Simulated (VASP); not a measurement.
SiW2:

```
Si W
1.0
     0.00000    3.68568    3.68568
     3.68568    0.00000    3.68568
     3.68568    3.68568    0.00000
Si W
2 4
Direct
  0.50000 0.50000 0.50000
  0.75000 0.75000 0.75000
  0.12500 0.12500 0.12500
  0.62500 0.12500 0.12500
  0.12500 0.62500 0.12500
  0.12500 0.12500 0.62500
```

The cell was generated, and may not be a known phase.

* Program: VASP 6.6.1
* Task: relaxation of cell and atoms
* Functional: PBE
* Potentials or basis: VASP PAW PBE potentials, release 64 (Si, W_sv)
* Cutoff: 500 eV
* k mesh: 4 × 4 × 4
* Occupations: gaussian, width 0.2 eV
* Spin: no spin polarisation

At the start: pressure 3.3 GPa; volume 16.69 Å³/atom.

Task: Where does the relaxation end?

Result: Over 3 steps the energy falls by 2.6 meV/atom and the volume is 16.96 Å³/atom (+1.6 %); space group Fd-3m (No. 227, to 0.1 Å) before and after.

The path:
```csv
step,energy change (eV),largest force (eV/Å),pressure (GPa),volume (Å³)
1,0.0000,0.0000,3.26,100.13
2,0.0528,0.0000,-6.24,105.14
3,-0.0159,0.0000,-0.03,101.73
```

Final structure:
```cif
data_structure
_symmetry_space_group_name_H-M 'P 1'
_symmetry_Int_Tables_number 1
_cell_length_a 5.2399
_cell_length_b 5.2399
_cell_length_c 5.2399
_cell_angle_alpha 60.000
_cell_angle_beta 60.000
_cell_angle_gamma 60.000
_cell_volume 101.73
loop_
_atom_site_label
_atom_site_type_symbol
_atom_site_fract_x
_atom_site_fract_y
_atom_site_fract_z
_atom_site_occupancy
Si1 Si 0.50000 0.50000 0.50000 1
Si2 Si 0.75000 0.75000 0.75000 1
W1 W 0.12500 0.12500 0.12500 1
W2 W 0.62500 0.12500 0.12500 1
W3 W 0.12500 0.62500 0.12500 1
W4 W 0.12500 0.12500 0.62500 1
```

Caveat: the k points lie up to 0.37 Å⁻¹ apart in the final cell, too coarse for converged energies and pressures of a metal.

The PBE cell relaxation behind this (6 atoms in its input) took 1.9 min of wall time on one MPI rank of Intel Xeon 8481C. Command: `mpirun -np 1 vasp_std > vasp.out`. The host was shared, so the time is rough.
